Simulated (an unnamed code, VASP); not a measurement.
# Two plane-wave programs on Ca3Sn3N2

Contents of INCAR:

```
SYSTEM = Ca3Sn3N2
PREC = Accurate
ENCUT = 1330
EDIFF = 1E-7
ISMEAR = 0
SIGMA = 0.2
LREAL = .False.
LASPH = .True.
NELM = 120
ALGO = Normal
ISIF = 3
LWAVE = .False.
LCHARG = .False.
GGA = PE
IBRION = 2
NSW = 36
EDIFFG = -0.08
GGA_COMPAT = .False.
NELMIN = 4
```

Contents of KPOINTS:

```
regular mesh
0
Gamma
  3 3 4
  0 0 0
```

File POSCAR:

```
Ca3Sn3N2
1.0
    6.8288418500      0.0000000000      0.0000000000
   -3.4144209300      5.9139505200      0.0000000000
    0.0000000000      0.0000000000      4.5403261100
Ca Sn N
3 3 2
Direct
    0.3333333300      0.6666666700      0.5000000000
    0.6666666700      0.3333333300      0.5000000000
    0.0000000000      0.0000000000      0.0000000000
    0.5000000000      0.0000000000      0.5000000000
    0.0000000000      0.5000000000      0.5000000000
    0.5000000000      0.5000000000      0.5000000000
    0.3333333300      0.6666666700      0.0000000000
    0.6666666700      0.3333333300      0.0000000000
```

Input for the unnamed code:

```yaml
crystal:
  lattice:
    - [6.82884185, 0.0, 0.0]
    - [-3.41442093, 5.91395052, 0.0]
    - [0.0, 0.0, 4.54032611]
  atoms:
    - { symbol: Ca, position: [0.33333333, 0.66666667, 0.5] }
    - { symbol: Ca, position: [0.66666667, 0.33333333, 0.5] }
    - { symbol: Ca, position: [0.0, 0.0, 0.0] }
    - { symbol: Sn, position: [0.5, 0.0, 0.5] }
    - { symbol: Sn, position: [0.0, 0.5, 0.5] }
    - { symbol: Sn, position: [0.5, 0.5, 0.5] }
    - { symbol: "N", position: [0.33333333, 0.66666667, 0.0] }
    - { symbol: "N", position: [0.66666667, 0.33333333, 0.0] }
basis:
  ecutwfc: 420
kpoints:
  mp_grid: { grid: [3, 3, 4] }
hamiltonian:
  xc: pbe
scf:
  occupations: { method: gaussian, width: 0.2 }
  lower_state_search: "off"
output:
  forces: true
  stress: true
  eigenvalues: true
relax:
  adjacent_minimum: "off"
  f_tol: 0.08
  max_steps: 16
  cell: { stress_tol: 0.8 }
```

Alike in both runs: task relaxation of cell and atoms; functional PBE; k mesh 3 × 3 × 4; occupations gaussian, width 0.2 eV; no spin polarisation.

|  | VASP | unnamed code |
| --- | --- | --- |
| version | VASP 6.6.1 | unnamed code |
| potentials or method | VASP PAW PBE potentials, release 64 (Ca_sv, Sn_d, N_h) | scalar-relativistic, plane waves, PAW |
| plane-wave cutoff (eV) | 1330 | 420 |
| valence electrons in the cell | 82 | 82 |

VASP gave:

| Property | Result |
| --- | --- |
| gap on the k mesh at the Fermi level, each at its own relaxed structure (eV) | none |
| relaxed volume (Å³/atom) | 46.84 |
| relaxed length of the cell vector where the two differ most in proportion (Å) | 10.161 |

Problem. What did the unnamed code give for the same quantities?

Solution. gap on the k mesh at the Fermi level, each at its own relaxed structure (eV): none; relaxed volume (Å³/atom): 47.60; relaxed length of the cell vector where the two differ most in proportion (Å): 10.280.

A gap of «none» marks a metal or a gap that the smearing closes.

Noted on VASP's run: the volume moved by over 15 %.

How long it took:

- unnamed code: 52 s of wall time on 1 thread of an Intel Xeon 6975P-C (Granite Rapids), started by `dft run input.yaml --threads 1 --pin off --max-ram 2560MiB --backend cpu --events-out ev --progress --plain --runs-dir out`.

Each time is that of a single run on a shared host, so it is rough. The unnamed code's time covers its whole relaxation, of 14 steps. The unnamed code was a development build.
